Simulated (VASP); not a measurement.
Runs of VASP 6.6.1 on CsCaH3. The structure is that of space group Pm-3m (No. 221), or close to it. The cells are those of the table. 

```csv
cell,gap on the mesh (eV),pressure (GPa)
"a = 4.580 Å, 5 atoms",2.76,-1.8
"a = 4.495 Å, 5 atoms",(d),(b)
"a = 4.662 Å, 5 atoms",2.82,(c)
"a = 4.702 Å, 5 atoms",2.85,(a)
"a = 4.741 Å, 5 atoms",2.87,-3.6
"a = 4.538 Å, 5 atoms",2.72,-1.1
```

Alike in all rows: task single point; level LDA; potentials or basis VASP PAW LDA potentials, release 64 (Cs_sv, Ca_sv, H); no spin polarisation; k mesh 4 × 4 × 4; cutoff (eV) 500; smearing gaussian 0.01 eV.

Fill in the values left out.

(a) -3.2; (b) -0.4; (c) -2.8; (d) 2.68.

Caveats: spin-orbit coupling is left out, which moves the levels of the heavy elements; the cell stands under tension (at least some runs).

A k mesh can miss the band edges, and the runs leave out spin-orbit coupling on Cs.

Cost: 6 timed runs behind this (LDA single point; inputs of 5 atoms) took 27 to 37 s of wall time each (median 31 s), on one MPI rank of Intel Xeon 8259CL. Launch command: `mpirun -np 1 vasp_std > vasp.out`. The hosts were shared with other jobs.
